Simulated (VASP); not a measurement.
# AlAs in VASP: notebook

Runs on AlAs. Level: PBE+D3(BJ). Tasks: single point.

All numbers are computed with VASP 6.6.1; they aren't measurements. Logs are shortened: lines on timing, memory, paths and dates and some standing lists are left out, and cuts for length are marked.

## (1) The cell of the first run

The cell holds a slab with vacuum, 4 atoms: a = 4.038 Å, b = 4.038 Å, c = 18.417 Å, α = 90.00°, β = 90.00°, γ = 120.00°.

## (2) Single point, PBE+D3(BJ) (layers slid over each other)

Input file INCAR:

```
SYSTEM = AlAs
PREC = Accurate ; ENCUT = 400
EDIFF = 1E-6 ; ISMEAR = 0
SIGMA = 0.05 ; LREAL = .FALSE.
LASPH = .TRUE. ; NELM = 120
ALGO = Normal ; ISIF = 2
LWAVE = .FALSE. ; LCHARG = .FALSE.
LDIPOL = .TRUE. ; IDIPOL = 3
DIPOL = 0.5 0.5 0.368 ; GGA = PE
IVDW = 12 ; NBANDS = 16
GGA_COMPAT = .FALSE. ; NELMDL = -8
```

Input file KPOINTS:

```
Automatic mesh
0
G
  9 9 1
  0 0 0
```

Input file POSCAR:

```
AlAs
1.0
    4.0381638309      0.0000000000      0.0000000000
   -2.0190819154      3.4971524622      0.0000000000
    0.0000000000      0.0000000000     18.4172773539
Al As
2 2
Direct
    0.3333333333      0.6666666667      0.2692384212
    0.1111111111      1.2222222222      0.4906956213
    0.6666666667      0.3333333333      0.2443357894
    0.4444444444      0.8888888889      0.4657929895
```

Potentials or basis: VASP PAW PBE potentials, release 64 (Al, As).

Command:

```console
$ cat potpaw_PBE.64/Al/POTCAR potpaw_PBE.64/As/POTCAR > POTCAR
$ mpirun -np 1 vasp_std > vasp.out
```

OUTCAR:

```text
SYSTEM = AlAs
   PREC = Accurate
   ENCUT = 400
   EDIFF = 1E-6
   ISMEAR = 0
   LREAL = .FALSE.
   LASPH = .TRUE.
   NELM = 120
   ISIF = 2
   GGA = PE
   IVDW = 12
   NELMDL = -8
 IVDW          = 12

 ion  position               nearest neighbor table
   1  0.333  0.667  0.269-   3 2.38   3 2.38   3 2.38
   2  0.111  0.222  0.491-   4 2.38   4 2.38   4 2.38
   3  0.667  0.333  0.244-   1 2.38   1 2.38   1 2.38
   4  0.444  0.889  0.466-   2 2.38   2 2.38   2 2.38

  LATTYP: Found a hexagonal cell.
 ALAT       =     4.0381638309
 C/A-ratio  =     4.5608048918

  Lattice vectors:

 A1 = (   4.0381638309,   0.0000000000,   0.0000000000)
 A2 = (  -2.0190819154,   3.4971524622,   0.0000000000)
 A3 = (   0.0000000000,   0.0000000000,  18.4172773539)

Analysis of symmetry for initial positions (statically):
=====================================================================
 Subroutine PRICEL returns:
 Original cell was already a primitive cell.

 Routine SETGRP: Setting up the symmetry group for a
 hexagonal supercell.

 Subroutine GETGRP returns: Found  2 space group operations
 (whereof  2 operations were pure point group operations)
 out of a pool of 24 trial point group operations.

The static configuration has the point symmetry C_1h.

Analysis of symmetry for dynamics (positions and initial velocities):
=====================================================================
 Subroutine PRICEL returns:
 Original cell was already a primitive cell.

 Routine SETGRP: Setting up the symmetry group for a
 hexagonal supercell.

 Subroutine GETGRP returns: Found  2 space group operations
 (whereof  2 operations were pure point group operations)
 out of a pool of 24 trial point group operations.

The dynamic configuration has the point symmetry C_1h.

 Subroutine INISYM returns: Found  2 space group operations
 (whereof  2 operations are pure point group operations),
 and found     1 'primitive' translations

----------------------------------------------------------------------------------------

                                     Primitive cell

  volume of cell :     260.0902

  direct lattice vectors                    reciprocal lattice vectors
     4.038163831  0.000000000  0.000000000     0.247637303  0.142973464  0.000000000
    -2.019081915  3.497152462  0.000000000     0.000000000  0.285946927  0.000000000
     0.000000000  0.000000000 18.417277354     0.000000000  0.000000000  0.054296842

  length of vectors
     4.038163831  4.038163831 18.417277354     0.285946927  0.285946927  0.054296842

  position of ions in fractional coordinates (direct lattice)
     0.333333333  0.666666667  0.269238421
     0.111111111  0.222222222  0.490695621
     0.666666667  0.333333333  0.244335789
     0.444444444  0.888888889  0.465792990

  ion indices of the primitive-cell ions
   primitive index   ion index
                 1           1
                 2           2
                 3           3
                 4           4

----------------------------------------------------------------------------------------

 KPOINTS: Automatic mesh

Automatic generation of k-mesh.
 Grid dimensions read from file:
 generate k-points for:    9    9    1

 Generating k-lattice:

  Cartesian coordinates                     Fractional coordinates (reciprocal lattice)
     0.027515256  0.015885940  0.000000000     0.111111111  0.000000000  0.000000000
     0.000000000  0.031771881  0.000000000     0.000000000  0.111111111  0.000000000
     0.000000000  0.000000000  0.054296842     0.000000000  0.000000000  1.000000000

  Length of vectors
     0.031771881  0.031771881  0.054296842

  Shift w.r.t. Gamma in fractional coordinates (k-lattice)
     0.000000000  0.000000000  0.000000000

 Subroutine IBZKPT returns following result:
 ===========================================

 Found     25 irreducible k-points:

 Following reciprocal coordinates:
            Coordinates               Weight
  0.000000  0.000000  0.000000      1.000000
  0.111111 -0.000000  0.000000      4.000000
  0.000000  0.111111  0.000000      2.000000
  0.222222 -0.000000  0.000000      4.000000
  0.000000  0.222222  0.000000      2.000000
  0.333333  0.000000  0.000000      4.000000
[... 16 lines left out ...]
 -0.222222 -0.444444  0.000000      4.000000
  0.444444  0.333333  0.000000      4.000000
   k-points           NKPTS =     25   k-points in BZ     NKDIM =     25   number of bands    NBANDS=     16
   number of dos      NEDOS =    301   number of ions     NIONS =      4
   total plane-waves  NPLWV =  94080
   dimension x,y,z NGX =    28 NGY =   28 NGZ =  120
   dimension x,y,z NGXF=    56 NGYF=   56 NGZF=  240
   ions per type =               2   2
   NGX,Y,Z   is equivalent  to a cutoff of  11.53, 11.53, 10.83 a.u.
   NGXF,Y,Z  is equivalent  to a cutoff of  23.05, 23.05, 21.66 a.u.
 SYSTEM =  AlAs
   PREC   = accura    normal or accurate (medium, high low for compatibility)
   ISTART =      0    job   : 0-new  1-cont  2-samecut
   ICHARG =      2    charge: 1-file 2-atom 10-const
   ISPIN  =      1    spin polarized calculation?
   LNONCOLLINEAR =      F non collinear calculations
   LSORBIT =      F    spin-orbit coupling
   LASPH  =      T    aspherical Exc in radial PAW
   ENCUT  =  400.0 eV  29.40 Ry    5.42 a.u.   6.59  6.59 30.03*2*pi/ulx,y,z
   NELM   =    120;   NELMIN=  2; NELMDL= -8     # of ELM steps
   EDIFF  = 0.1E-05   stopping-criterion for ELM
   LREAL  =      F    real-space projection
   EDIFFG = 0.1E-04   stopping-criterion for IOM
   NSW    =      0    number of steps for IOM
   IBRION =     -1    ionic relax: 0-MD 1-quasi-New 2-CG
   NFREE  =      0    steps in history (QN), initial steepest desc. (CG)
   ISIF   =      2    stress and relaxation
   ISYM   =      2    0-nonsym 1-usesym 2-fastsym
   POTIM  = 0.5000    time-step for ionic-motion
   TEBEG  =    0.0;   TEEND  =   0.0 temperature during run
   PSTRESS=    0.0 pullay stress
   NELECT =      16.0000    total number of electrons
   NUPDOWN=      -1.0000    fix difference up-down
   EMIN   =  10.00;   EMAX   =-10.00  energy-range for DOS
   EFERMI =   0.00;   METHOD = LEGACY
   ISMEAR =     0;   SIGMA  =   0.05  broadening in eV -4-tet -1-fermi 0-gaus
   EFERMI_NEDOS =   21; number of points for ismear=-14 and -15
   IALGO  =     38    algorithm
   IMIX   =      4    mixing-type and parameters
     AMIX     =   0.40;   BMIX     =  1.00
     AMIX_MAG =   1.60;   BMIX_MAG =  1.00
  volume/ion in A,a.u.               =      65.02       438.79
  Fermi-wavevector in a.u.,A,eV,Ry     =   0.646259  1.221253  5.682489  0.417651
  Thomas-Fermi vector in A             =   1.714184
   LORBIT       =      0    0 simple, 1 ext, 2 COOP (PROOUT), +10 PAW based schemes
   GGA     = PE    functional components
   LHFCALC =     F    Hartree Fock is set to
   AEXX    =    0.0000 exact exchange contribution
   IVDW    =    12    specifies the selected vdW correction
   LEPSILON=     F    determine dielectric tensor
   LRPA    =     F    only Hartree local field effects (RPA)
 non-spin polarized calculation
 Gauss-broadening in eV      SIGMA  =   0.05
  energy-cutoff  :      400.00
  volume of cell :      260.09
 maximum number of plane-waves:      4789
   NGX = 13   NGY = 13   NGZ = 61

 number of electron      15.9999999 magnetization

 dipolmoment           0.000000      0.000000     -0.142471 electrons x Angstroem

 Free energy of the ion-electron system (eV)
  ---------------------------------------------------
  ext. energy  EPLUGINS =         0.00000000
  ---------------------------------------------------
  free energy    TOTEN  =       -16.82828552 eV

  energy without entropy =      -16.82828552  energy(sigma->0) =      -16.82828552

 E-fermi :  -1.3413     XC(G=0):  -4.0663

 val. band max:       -1.5773269311   @ k =   0.3333   0.3333   0.0000
 cond. band min:      -0.7425044589   @ k =   0.0000   0.0000   0.0000
 fundamental gap:      0.8348224722
 Fermi energy:        -1.3412601383

 k-point     1 :       0.0000    0.0000    0.0000
  band No.  band energies     occupation
      1     -13.5099      2.00000
      2     -12.4455      2.00000
      3      -4.9941      2.00000
      4      -3.3748      2.00000
      5      -3.1528      2.00000
      6      -3.1489      2.00000
[... 8 lines left out ...]
     15       3.1421      0.00000
     16       3.1873      0.00000

 k-point     2 :       0.1111   -0.0000    0.0000
  band No.  band energies     occupation
      1     -13.4109      2.00000
      2     -12.3464      2.00000
      3      -4.9272      2.00000
      4      -4.1016      2.00000
      5      -3.3318      2.00000
      6      -3.2726      2.00000
[... 8 lines left out ...]
     15       2.9736      0.00000
     16       3.3879      0.00000

 k-point     3 :       0.0000    0.1111    0.0000
  band No.  band energies     occupation
      1     -13.4109      2.00000
      2     -12.3464      2.00000
      3      -4.9277      2.00000
      4      -4.0991      2.00000
      5      -3.3250      2.00000
      6      -3.2852      2.00000
[... 8 lines left out ...]
     15       3.1362      0.00000
     16       3.3389      0.00000

 k-point     4 :       0.2222   -0.0000    0.0000
  band No.  band energies     occupation
      1     -13.1334      2.00000
      2     -12.0683      2.00000
      3      -5.6522      2.00000
      4      -4.7757      2.00000
      5      -4.1770      2.00000
      6      -3.6879      2.00000
[... 8 lines left out ...]
     15       3.7002      0.00000
     16       3.8497      0.00000
[... 324 lines left out ...]
 k-point    22 :       0.3333    0.2222    0.0000
  band No.  band energies     occupation
      1     -12.3045      2.00000
      2     -11.2386      2.00000
      3      -7.5128      2.00000
      4      -6.4854      2.00000
      5      -5.4490      2.00000
      6      -4.4141      2.00000
[... 8 lines left out ...]
     15       4.4317      0.00000
     16       4.8355      0.00000

 k-point    23 :      -0.2222   -0.4444    0.0000
  band No.  band energies     occupation
      1     -12.3040      2.00000
      2     -11.2395      2.00000
      3      -7.5122      2.00000
      4      -6.4870      2.00000
      5      -5.4495      2.00000
      6      -4.4109      2.00000
[... 8 lines left out ...]
     15       4.2395      0.00000
     16       4.8517      0.00000

 k-point    24 :       0.4444    0.3333    0.0000
  band No.  band energies     occupation
      1     -12.3049      2.00000
      2     -11.2382      2.00000
      3      -7.5120      2.00000
      4      -6.4877      2.00000
      5      -5.4460      2.00000
      6      -4.4155      2.00000
[... 8 lines left out ...]
     15       4.3141      0.00000
     16       4.7165      0.00000

 [... further k-points ...]

------------------------ aborting loop because EDIFF is reached ----------------------------------------

 vacuum level on the upper side and lower side of the slab       (xc-potential included)        -0.899         0.861

 Edisp (eV)   -0.72890

 E8    (eV) :    -0.3278

  FORCE on cell =-STRESS in cart. coord.  units (eV):
  Direction    XX          YY          ZZ          XY          YZ          ZX
  --------------------------------------------------------------------------------------
  -------------------------------------------------------------------------------------
  Total       0.10459     0.20286    -0.79534     0.00000    -0.39898    -0.00000
  in kB       0.64429     1.24961    -4.89934     0.00000    -2.45775    -0.00000
  external pressure =       -1.00 kB  Pullay stress =        0.00 kB

 VOLUME and BASIS-vectors are now :
 -----------------------------------------------------------------------------
  energy-cutoff  :      400.00
  volume of cell :      260.09
      direct lattice vectors                 reciprocal lattice vectors
     4.038163831  0.000000000  0.000000000     0.247637303  0.142973464  0.000000000
    -2.019081915  3.497152462  0.000000000     0.000000000  0.285946927  0.000000000
     0.000000000  0.000000000 18.417277354     0.000000000  0.000000000  0.054296842

 POSITION                                       TOTAL-FORCE (eV/Angst)
 -----------------------------------------------------------------------------------
     -0.00000      2.33143      4.95864         0.000000      0.017616      0.235288
      0.00000      0.77714      9.03728         0.000000      0.050073     -0.029124
      2.01908      1.16572      4.50000         0.000000      0.087763     -0.021014
     -0.00000      3.10858      8.57864        -0.000000     -0.155452     -0.185150
 -----------------------------------------------------------------------------------
    total drift:                                0.000000     -0.000062      0.000046

  FREE ENERGIE OF THE ION-ELECTRON SYSTEM (eV)
  ---------------------------------------------------
  free  energy   TOTEN  =       -17.5571820446 eV

  energy  without entropy=      -17.5571820446  energy(sigma->0) =      -17.55718204

 vacuum level on the upper side and lower side of the slab         2.197         4.028
```

It used 210 s of CPU time on 1 thread of Intel Xeon 8481C (shared host).

What came out:

```
Free energy                : -17.5572 eV
Largest force              : 0.242 eV/Å
Band gap on the k mesh     : 0.83 eV (least direct gap 1.04 eV)
Dispersion energy per atom : -0.182 eV
```

Forces on the atoms (eV/Å):
```
Al   0.000  0.018  0.235
Al   0.000  0.050 -0.029
As   0.000  0.088 -0.021
As   0.000 -0.155 -0.185
```

Caveat: the cell differs from its parent crystal (layers slid over each other).

## (3) Single point, PBE+D3(BJ) (layers slid over each other)

Input file INCAR:

```
ALGO = Normal
DIPOL = 0.5 0.5 0.368
EDIFF = 1E-6
ENCUT = 400
GGA = PE
GGA_COMPAT = F
IDIPOL = 3
ISIF = 2
ISMEAR = 0
IVDW = 12
LASPH = T
LCHARG = F
LDIPOL = T
LREAL = F
LWAVE = F
NBANDS = 16
NELM = 120
NELMDL = -8
PREC = Accurate
SIGMA = 0.05
```

Input file KPOINTS:

```
k-points
0
Gamma
  9 9 1
```

Input file POSCAR:

```
AlAs
1.0
    4.0381638309      0.0000000000      0.0000000000
   -2.0190819154      3.4971524622      0.0000000000
    0.0000000000      0.0000000000     18.4172773539
Al As
2 2
Direct
    0.3333333333      0.6666666667      0.2692384212
    0.2222222222      1.1111111111      0.4906956213
    0.6666666667      0.3333333333      0.2443357894
    0.5555555556      0.7777777778      0.4657929895
```

Potentials or basis: VASP PAW PBE potentials, release 64 (Al, As).

Command:

```console
$ cat potpaw_PBE.64/Al/POTCAR potpaw_PBE.64/As/POTCAR > POTCAR
$ mpirun -np 1 vasp_std > vasp.out
```

Run time: 2.3 min. Hardware: 1 thread of Intel Xeon 8481C, shared host; peak memory 0.32 GiB.

It converged, with:

```
Free energy                : -17.5694 eV
Largest force              : 0.246 eV/Å
Band gap on the k mesh     : 0.88 eV (least direct gap 1.12 eV)
Dispersion energy per atom : -0.182 eV
```

Forces on the atoms (eV/Å):
```
Al   0.034  0.020  0.242
Al   0.037  0.021 -0.050
As   0.017  0.010 -0.009
As  -0.088 -0.051 -0.184
```

Levels at points of the mesh, in eV from the valence-band top:
```tsv
k point	band 5	band 6	band 7	band 8	band 9	band 10	band 11	band 12
(0.00, 0.00, 0.00)	-1.54	-1.53	-0.50	-0.49	0.88	1.90	2.81	3.78
```

Caveat: the cell differs from its parent crystal (layers slid over each other).
